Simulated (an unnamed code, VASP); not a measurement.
**CuI2 in VASP and in the unnamed code**

```
Cu I
1.0
     3.93819    0.00000    0.00000
    -1.96909    3.41057    0.00000
     0.00000    0.00000    7.63899
Cu I
1 2
Direct
  0.00000 0.00000 0.00000
  0.33333 0.66667 0.20972
  0.66667 0.33333 0.79028
```

Alike in both runs: task single point; functional PBEsol; k mesh 10 × 10 × 6; occupations gaussian, width 0.05 eV; collinear spin.

|  | VASP | unnamed code |
| --- | --- | --- |
| version | VASP 6.6.1 | unnamed code |
| potentials or method | VASP PAW PBE potentials, release 64 (Cu, I) | scalar-relativistic, plane waves, PAW |
| plane-wave cutoff (eV) | 520 | 420 |
| valence electrons in the cell | 25 | 53 |

The unnamed code gave:

| Property | Result |
| --- | --- |
| gap on the k mesh at the Fermi level (eV) | none |
| pressure (GPa) | -2.3 |
| traceless stress, the component that is largest in VASP (GPa) | 0.39 |
| rms of the force components (eV/Å) | 0.148 |
| net moment per atom (μB) | 0.10 |
| size of the moment on the site where the two differ most (μB) | 0.10 |

Task: What did VASP give for the same quantities?

Result: gap on the k mesh at the Fermi level (eV): none; pressure (GPa): -2.2; traceless stress, the component that is largest in VASP (GPa): 0.41; rms of the force components (eV/Å): 0.141; net moment per atom (μB): 0.09; size of the moment on the site where the two differ most (μB): 0.10.

VASP's potentials were made for PBE, not for PBEsol. Site moments also hang on the region over which each program counts them. Atom by atom the forces differ by 0.007 eV/Å (rms over components). A gap of «none» marks a metal or a gap that the smearing closes. The functional is the same, so the differences come from potentials, cutoffs and numerics. VASP's potentials hold 25 valence electrons a cell and the unnamed code's 53, so a difference there can come from the potentials and not from the codes.

Neither program's run includes spin-orbit coupling.

Run times:

|  | VASP | unnamed code |
| --- | --- | --- |
| wall time | not given | 16 s |
| run on | 1 core | 2 threads |
| processor | AMD EPYC 9R45 (Zen 5) | Arm Neoverse V2 |
| launch command | `mpirun -np 1 vasp_std > vasp.out` | `dft run input.yaml --threads 2 --pin off --max-ram 2662MiB --backend cpu --events-out ev --progress --plain --runs-dir out` |

Each run was timed once on a shared host, so it is rough. A time includes anything else that the run computed. The unnamed code was a development build.
